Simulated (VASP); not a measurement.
Set up this calculation in VASP 6.6.1, as the native input.

```yaml
Task: relaxation of cell and atoms
Functional: PBE
Potentials_or_basis: VASP PAW PBE potentials, release 64 (As)
Cutoff: 600 eV
k_mesh: 15 × 15 × 6
Occupations: gaussian, width 0.1 eV
Spin: no spin polarisation
Dipole_correction: no
Further_INCAR_settings: ALGO = Normal; EDIFF = 1e-07; IBRION = 2; EDIFFG = -0.01; NSW = 100; ISIF = 3
```

The structure of As lies in POSCAR:

```
As
1.0
    3.6589568534      0.0000000000      0.0000000000
   -1.8294784267      3.1687495864      0.0000000000
    0.0000000000      0.0000000000      8.8820638856
As
4
Direct
    0.0000000000      0.0000000000      0.9256874942
    0.0000000000      0.0000000000      0.4256874942
    0.3333333333      0.6666666667      0.0793125058
    0.6666666667      0.3333333333      0.5793125058
```

The input as run:

INCAR

```
SYSTEM = As
PREC = Accurate
ENCUT = 600
EDIFF = 1E-7
ISMEAR = 0
SIGMA = 0.1
LREAL = .False.
LASPH = .True.
NELM = 100
ALGO = Normal
ISIF = 3
LWAVE = .False.
LCHARG = .False.
GGA = PE
IBRION = 2
NSW = 100
EDIFFG = -0.01
```

KPOINTS

```
Automatic mesh
0
Gamma
  15 15 6
  0 0 0
```

Potentials or basis: VASP PAW PBE potentials, release 64 (As).

The run is started by

```sh
$ cat potpaw_PBE.64/As/POTCAR > POTCAR
$ mpirun -np 1 vasp_std > vasp.out
```

Results of the run:

| Item | Value |
| --- | --- |
| Relaxed volume | 25.83 Å³/atom |
| Relaxed cell | a = 3.660 Å, b = 3.660 Å, c = 8.906 Å, α = 90.00°, β = 90.00°, γ = 120.00° |
| Space group after relaxing (to 0.1 Å) | P6_3mc (No. 186) |
| Energy gained by relaxing | 0.4 meV/atom |
| Ionic steps | 5 |
| Pressure after relaxing | 0.0 GPa |
| Band gap on the k mesh | zero (bands 10 and 11 overlap by 0.69 eV) |

Caveat: this functional lacks dispersion, which binds layers or chains, so the pressure and a relaxed spacing across them are unreliable.

It took 7.3 min on 1 thread of Intel(R) Xeon(R) Platinum 8488C (Sapphire Rapids), with other jobs on the host, peak memory 0.36 GiB.
